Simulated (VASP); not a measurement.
# Be4SeS3 (an interface model) in VASP: a series of runs, part 2 of 2

VASP 6.6.1. The steps go on from the part before.

## (3) Single point, PBEsol

INCAR

```
SYSTEM = Be4SeS3
  PREC = Accurate
  ENCUT = 520
  EDIFF = 1E-6
  ISMEAR = -1
  SIGMA = 0.05
  LREAL = .False.
  LASPH = .True.
  NELM = 120
  ALGO = Normal
  ISIF = 2
  LWAVE = .False.
  LCHARG = .True.
  GGA = PS
  LELF = .True.
  LVHAR = .True.
  NBANDS = 46
  GGA_COMPAT = .False.
```

KPOINTS

```
Automatic mesh
0
Gamma
  6 6 1
  0 0 0
```

POSCAR

```
Be4SeS3
1.0
    2.4189980000      2.4189980000      0.0000000000
   -2.4189980000      2.4189980000      0.0000000000
    0.0000000000      0.0000000000     19.8609310000
Be S Se
8 6 2
Direct
    0.0000000000      0.0000000000      0.0000000000
    0.0000000000      0.0000000000      0.2435940000
    0.0000000000      0.0000000000      0.4871870000
    0.0000000000      0.0000000000      0.7307810000
    0.5000000000      0.5000000000      0.1217970000
    0.5000000000      0.5000000000      0.3653910000
    0.5000000000      0.5000000000      0.6089840000
    0.5000000000      0.5000000000      0.8653910000
    0.5000000000      0.0000000000      0.0608980000
    0.5000000000      0.0000000000      0.3044920000
    0.5000000000      0.0000000000      0.5480860000
    0.0000000000      0.5000000000      0.1826950000
    0.0000000000      0.5000000000      0.4262890000
    0.0000000000      0.5000000000      0.6698830000
    0.5000000000      0.0000000000      0.7980860000
    0.0000000000      0.5000000000      0.9326950000
```

Potentials or basis: VASP PAW PBE potentials, release 64 (Be, S, Se).

Launch:

```
> cat potpaw_PBE.64/Be/POTCAR potpaw_PBE.64/S/POTCAR potpaw_PBE.64/Se/POTCAR > POTCAR
> mpirun -np 1 vasp_std > vasp.out
```

OUTCAR:

```text
SYSTEM = Be4SeS3
   PREC = Accurate
   ENCUT = 520
   EDIFF = 1E-6
   ISMEAR = -1
   LREAL = .False.
   LASPH = .True.
   NELM = 120
   ISIF = 2
   GGA = PS

 ion  position               nearest neighbor table
   1  0.000  0.000  0.000-   9 2.09   9 2.09  16 2.17  16 2.17
   2  0.000  0.000  0.244-  10 2.09  10 2.09  12 2.09  12 2.09
   3  0.000  0.000  0.487-  13 2.09  13 2.09  11 2.09  11 2.09
   4  0.000  0.000  0.731-  14 2.09  14 2.09  15 2.17  15 2.17
   5  0.500  0.500  0.122-  12 2.09  12 2.09   9 2.09   9 2.09
   6  0.500  0.500  0.365-  13 2.09  13 2.09  10 2.09  10 2.09
[... 8 lines left out ...]
  15  0.500  0.000  0.798-   4 2.17   4 2.17   8 2.17   8 2.17
  16  0.000  0.500  0.933-   8 2.17   8 2.17   1 2.17   1 2.17

  LATTYP: Found a simple tetragonal cell.
 ALAT       =     3.4209797790
 C/A-ratio  =     5.8056265407

  Lattice vectors:

 A1 = (   2.4189980000,   2.4189980000,   0.0000000000)
 A2 = (  -2.4189980000,   2.4189980000,   0.0000000000)
 A3 = (   0.0000000000,   0.0000000000,  19.8609310000)

Analysis of symmetry for initial positions (statically):
=====================================================================
 Subroutine PRICEL returns:
 Original cell was already a primitive cell.

 Routine SETGRP: Setting up the symmetry group for a
 simple tetragonal supercell.

 Subroutine GETGRP returns: Found  8 space group operations
 (whereof  4 operations were pure point group operations)
 out of a pool of 16 trial point group operations.

The static configuration has the point symmetry C_2v.
 The point group associated with its full space group is D_2d.

Analysis of symmetry for dynamics (positions and initial velocities):
=====================================================================
 Subroutine PRICEL returns:
 Original cell was already a primitive cell.

 Routine SETGRP: Setting up the symmetry group for a
 simple tetragonal supercell.

 Subroutine GETGRP returns: Found  8 space group operations
 (whereof  4 operations were pure point group operations)
 out of a pool of 16 trial point group operations.

The dynamic configuration has the point symmetry C_2v.
 The point group associated with its full space group is D_2d.

 Subroutine INISYM returns: Found  8 space group operations
 (whereof  4 operations are pure point group operations),
 and found     1 'primitive' translations

----------------------------------------------------------------------------------------

                                     Primitive cell

  volume of cell :     232.4345

  direct lattice vectors                    reciprocal lattice vectors
     2.418998000  2.418998000  0.000000000     0.206697153  0.206697153  0.000000000
    -2.418998000  2.418998000  0.000000000    -0.206697153  0.206697153  0.000000000
     0.000000000  0.000000000 19.860931000     0.000000000  0.000000000  0.050350107

  length of vectors
     3.420979779  3.420979779 19.860931000     0.292313917  0.292313917  0.050350107

  position of ions in fractional coordinates (direct lattice)
     0.000000000  0.000000000  0.000000000
     0.000000000  0.000000000  0.243594000
     0.000000000  0.000000000  0.487187000
     0.000000000  0.000000000  0.730781000
     0.500000000  0.500000000  0.121797000
     0.500000000  0.500000000  0.365391000
[... 8 lines left out ...]
     0.500000000  0.000000000  0.798086000
     0.000000000  0.500000000  0.932695000
[... 55 lines left out ...]
  0.333333  0.333333  0.000000      4.000000
  0.500000  0.333333  0.000000      4.000000
  0.500000  0.500000  0.000000      1.000000
   k-points           NKPTS =     10   k-points in BZ     NKDIM =     10   number of bands    NBANDS=     46
   number of dos      NEDOS =    301   number of ions     NIONS =     16
   total plane-waves  NPLWV = 117600
   dimension x,y,z NGX =    28 NGY =   28 NGZ =  150
   dimension x,y,z NGXF=    56 NGYF=   56 NGZF=  300
   ions per type =               8   6   2
   NGX,Y,Z   is equivalent  to a cutoff of  13.61, 13.61, 12.56 a.u.
   NGXF,Y,Z  is equivalent  to a cutoff of  27.21, 27.21, 25.11 a.u.
 SYSTEM =  Be4SeS3
   PREC   = accura    normal or accurate (medium, high low for compatibility)
   ISTART =      0    job   : 0-new  1-cont  2-samecut
   ICHARG =      2    charge: 1-file 2-atom 10-const
   ISPIN  =      1    spin polarized calculation?
   LNONCOLLINEAR =      F non collinear calculations
   LSORBIT =      F    spin-orbit coupling
   LASPH  =      T    aspherical Exc in radial PAW
   ENCUT  =  520.0 eV  38.22 Ry    6.18 a.u.   6.36  6.36 36.93*2*pi/ulx,y,z
   NELM   =    120;   NELMIN=  2; NELMDL= -5     # of ELM steps
   EDIFF  = 0.1E-05   stopping-criterion for ELM
   LREAL  =      F    real-space projection
   EDIFFG = 0.1E-04   stopping-criterion for IOM
   NSW    =      0    number of steps for IOM
   IBRION =     -1    ionic relax: 0-MD 1-quasi-New 2-CG
   NFREE  =      0    steps in history (QN), initial steepest desc. (CG)
   ISIF   =      2    stress and relaxation
   ISYM   =      2    0-nonsym 1-usesym 2-fastsym
   POTIM  = 0.5000    time-step for ionic-motion
   TEBEG  =    0.0;   TEEND  =   0.0 temperature during run
   PSTRESS=    0.0 pullay stress
   NELECT =      64.0000    total number of electrons
   NUPDOWN=      -1.0000    fix difference up-down
   EMIN   =  10.00;   EMAX   =-10.00  energy-range for DOS
   EFERMI =   0.00;   METHOD = LEGACY
   ISMEAR =    -1;   SIGMA  =   0.05  broadening in eV -4-tet -1-fermi 0-gaus
   EFERMI_NEDOS =   21; number of points for ismear=-14 and -15
   IALGO  =     38    algorithm
   IMIX   =      4    mixing-type and parameters
     AMIX     =   0.40;   BMIX     =  1.00
     AMIX_MAG =   1.60;   BMIX_MAG =  1.00
  volume/ion in A,a.u.               =      14.53        98.03
  Fermi-wavevector in a.u.,A,eV,Ry     =   1.065045  2.012643 15.433372  1.134321
  Thomas-Fermi vector in A             =   2.200584
   LORBIT       =      0    0 simple, 1 ext, 2 COOP (PROOUT), +10 PAW based schemes
   GGA     = PS    functional components
   LHFCALC =     F    Hartree Fock is set to
   AEXX    =    0.0000 exact exchange contribution
   IVDW    =     0    specifies the selected vdW correction
   LEPSILON=     F    determine dielectric tensor
   LRPA    =     F    only Hartree local field effects (RPA)
 non-spin polarized calculation
  energy-cutoff  :      520.00
  volume of cell :      232.43
 maximum number of plane-waves:      6291
 NGX is ok and might be reduce to    28
   NGX = 13   NGY = 13   NGZ = 73

 number of electron      64.0000008 magnetization

 Free energy of the ion-electron system (eV)
  ---------------------------------------------------
  ext. energy  EPLUGINS =         0.00000000
  ---------------------------------------------------
  free energy    TOTEN  =       -82.03719857 eV

  energy without entropy =      -82.03719857  energy(sigma->0) =      -82.03719857

 E-fermi :   5.6093     XC(G=0):  -9.9321

 val. band max:        4.5035773352   @ k =   0.0000   0.0000   0.0000
 cond. band min:       6.8656049614   @ k =   0.5000   0.5000   0.0000
 fundamental gap:      2.3620276262
 Fermi energy:         5.6092914753

 k-point     1 :       0.0000    0.0000    0.0000
  band No.  band energies     occupation
      1      -9.7501      2.00000
      2      -9.5310      2.00000
      3      -9.4913      2.00000
      4      -8.8792      2.00000
      5      -8.8781      2.00000
      6      -8.1059      2.00000
[... 459 lines left out ...]
     43       9.7434      0.00000
     44       9.8096      0.00000
 [bands above 44 left out]

------------------------ aborting loop because EDIFF is reached ----------------------------------------

  FORCE on cell =-STRESS in cart. coord.  units (eV):
  Direction    XX          YY          ZZ          XY          YZ          ZX
  --------------------------------------------------------------------------------------
  -------------------------------------------------------------------------------------
  Total        4.2978077      4.2978077      0.3897021      0.0000000      0.0000000      0.0000000
  in kB       29.6249034     29.6249034      2.6862273      0.0000000      0.0000000      0.0000000
  external PRESSURE =      20.6453447 kB  Pullay stress =       0.0000000 kB

 VOLUME and BASIS-vectors are now :
 -----------------------------------------------------------------------------
  energy-cutoff  :      520.00
  volume of cell :      232.43
      direct lattice vectors                 reciprocal lattice vectors
     2.418998000  2.418998000  0.000000000     0.206697153  0.206697153  0.000000000
    -2.418998000  2.418998000  0.000000000    -0.206697153  0.206697153  0.000000000
     0.000000000  0.000000000 19.860931000     0.000000000  0.000000000  0.050350107

 POSITION                                       TOTAL-FORCE (eV/Angst)
 -----------------------------------------------------------------------------------
      0.00000      0.00000      0.00000        -0.000000      0.000000      0.120853
      0.00000      0.00000      4.83800        -0.000000      0.000000     -0.000488
      0.00000      0.00000      9.67599        -0.000000      0.000000      0.000488
      0.00000      0.00000     14.51399        -0.000000      0.000000     -0.120853
      0.00000      2.41900      2.41900        -0.000000      0.000000      0.009066
      0.00000      2.41900      7.25701         0.000000     -0.000000      0.000000
[... 8 lines left out ...]
      1.20950      1.20950     15.85073        -0.000000     -0.000000      0.055879
     -1.20950      1.20950     18.52419        -0.000000     -0.000000     -0.055879
 -----------------------------------------------------------------------------------
    total drift:                                0.000000     -0.000000      0.000290

  FREE ENERGIE OF THE ION-ELECTRON SYSTEM (eV)
  ---------------------------------------------------
  free  energy   TOTEN  =       -82.0371985700 eV

  energy  without entropy=      -82.0371985699  energy(sigma->0) =      -82.03719857
```

It took 2.4 min on 1 thread of Intel Xeon 8481C, shared host; peak memory 0.39 GiB.

Results:

- Free energy: -82.0372 eV
- Pressure: 2.1 GPa
- Largest force: 0.121 eV/Å
- Band gap on the k mesh: 2.36 eV (least direct gap 2.50 eV)

Forces in eV/Å, atoms in the order of the input:
```
Be   0.000  0.000  0.121
Be   0.000  0.000  0.000
Be   0.000  0.000  0.000
Be   0.000  0.000 -0.121
Be   0.000  0.000  0.009
Be   0.000  0.000  0.000
Be   0.000  0.000 -0.009
Be   0.000  0.000  0.000
S    0.000  0.000 -0.049
S    0.000  0.000  0.000
S    0.000  0.000  0.001
S    0.000  0.000 -0.001
S    0.000  0.000  0.000
S    0.000  0.000  0.049
Se   0.000  0.000  0.056
Se   0.000  0.000 -0.056
```

Caveat: the PAW data sets were made with another functional, which shifts forces and pressure a little.
